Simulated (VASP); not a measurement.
Hf2ZrTe6:

```xyz
9
Lattice="3.4474 1.9904 7.1603 -3.4474 1.9904 7.1603 0.0000 -3.9808 7.1603" Properties=species:S:1:pos:R:3 pbc="T T T"
Zr    0.0000    0.0000    0.0000
Hf    0.0000    0.0000    7.1607
Hf    0.0000    0.0000   14.3202
Te   -2.2912   -0.0127    8.9373
Te    1.1566   -1.9779    8.9373
Te    1.1346    1.9906    8.9373
Te    2.2912    0.0127   12.5437
Te   -1.1346   -1.9906   12.5437
Te   -1.1566    1.9779   12.5437
```

Base run:

```yaml
Program: VASP 6.6.1
Functional: PBE
Potentials_or_basis: VASP PAW PBE potentials, release 64 (Zr_sv, Hf_pv, Te)
Cutoff: 500 eV
k_mesh: 6 × 6 × 6
Occupations: gaussian, width 0.1 eV
Spin: no spin polarisation
```

Its results: band gap on the k mesh zero (bands 34 and 35 overlap by 0.52 eV); pressure -0.1 GPa; largest force 0.018 eV/Å.

The run is repeated on the same cell with these changes: dispersion from none to D3(BJ). What comes out?

Band gap on the k mesh zero (bands 34 and 35 overlap by 0.52 eV); pressure -2.1 GPa; largest force 0.018 eV/Å.

Dispersion adds attraction, which lowers the pressure at fixed volume and, as a term added to the energy, leaves the levels alone.

Caveats: spin-orbit coupling is left out, which moves the levels of the heavy elements.

Wall times with 9 atoms in the input: PBE+D3(BJ) single point, 17 min; PBE single point, 20 min. They ran on one MPI rank of virtual AMD Turin. Launch command: `mpirun -np 1 vasp_std > vasp.out`. The times give a sense of scale, and aren't a controlled comparison. The hosts were shared with other jobs, which can slow a run.
